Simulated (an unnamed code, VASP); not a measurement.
**One calculation of ScAsS, two programs**

The input INCAR:

```
SYSTEM = ScAsS
ALGO = Fast ; EDIFF = 1E-7
EDIFFG = -0.01 ; ENCUT = 600
GGA = PE ; IBRION = 2
ISIF = 3 ; ISMEAR = 0
LASPH = .TRUE. ; LCHARG = .FALSE.
LREAL = .FALSE. ; LWAVE = .FALSE.
NELM = 60 ; NSW = 100
PREC = Accurate ; SIGMA = 0.1
```

The input KPOINTS:

```
k-points
0
G
  10 10 4
  0 0 0
```

File POSCAR:

```
ScAsS
1.0
    3.6425404978      0.0000000000      0.0060632526
    0.0000000000      3.9631534980      0.0000000000
   -1.6331191698      0.0000000000      8.7493502217
Sc As S
2 2 2
Direct
    0.8969611488      0.5170350106      0.7855564329
    0.1030388512      0.5170350106      0.2144435671
    0.3357423346      0.0223298725      0.7051538300
    0.6642576654      0.0223298725      0.2948461700
    0.0000000000      0.3202095474      0.5000000000
    0.5000000000      0.6005881841      0.0000000000
```

Input for the unnamed code:

```yaml
crystal:
  lattice:
    - [3.6425404978, 0.0, 0.0060632526]
    - [0.0, 3.963153498, 0.0]
    - [-1.6331191698, 0.0, 8.7493502217]
  atoms:
    - { symbol: Sc, position: [0.8969611488, 0.5170350106, 0.7855564329] }
    - { symbol: Sc, position: [0.1030388512, 0.5170350106, 0.2144435671] }
    - { symbol: As, position: [0.3357423346, 0.0223298725, 0.70515383] }
    - { symbol: As, position: [0.6642576654, 0.0223298725, 0.29484617] }
    - { symbol: S, position: [0.0, 0.3202095474, 0.5] }
    - { symbol: S, position: [0.5, 0.6005881841, 0.0] }
basis:
  ecutwfc: 420
kpoints:
  mp_grid: { grid: [10, 10, 4] }
hamiltonian:
  xc: pbe
scf:
  occupations: { method: gaussian, width: 0.1 }
output:
  forces: true
  stress: true
  eigenvalues: true
relax:
  adjacent_minimum: "off"
  f_tol: 0.01
  max_steps: 80
  cell: { stress_tol: 0.05 }
```

Change from the starting cell: the structure that the rattled cell fell into.

Alike in both runs: task relaxation of cell and atoms; functional PBE; k mesh 10 × 10 × 4; occupations gaussian, width 0.1 eV; no spin polarisation.

```csv
,VASP,unnamed code
version,VASP 6.6.1,unnamed code
potentials or method,"VASP PAW PBE potentials, release 64 (Sc_sv, As, S)","scalar-relativistic, plane waves, PAW"
plane-wave cutoff (eV),600,420
valence electrons in the cell,44,64
```

The unnamed code gave:

- gap on the k mesh at the Fermi level, each at its own relaxed structure (eV): none
- relaxed volume (Å³/atom): 21.06
- relaxed length of the cell vector where the two differ most in proportion (Å): 3.643

Question: Estimate VASP's values.

Answer: gap on the k mesh at the Fermi level, each at its own relaxed structure (eV): none; relaxed volume (Å³/atom): 21.11; relaxed length of the cell vector where the two differ most in proportion (Å): 3.646.

A gap of «none» marks a metal or a gap that the smearing closes. VASP's potentials hold 44 valence electrons a cell and the unnamed code's 64, so a difference there can come from the potentials and not from the codes.

Cost of the runs:

- unnamed code: 229 s of wall time on 1 thread of an Intel Xeon at 2.5 GHz (Skylake/Cascade Lake), started by `dft run input.yaml --threads 1 --pin off --max-ram 2560MiB --backend cpu --events-out ev --progress --plain --runs-dir out`.

Each run was timed once on a shared host, so it is rough. The unnamed code's time covers its whole relaxation, of 2 steps. The unnamed code was a development build. These times show the scale of the cost.
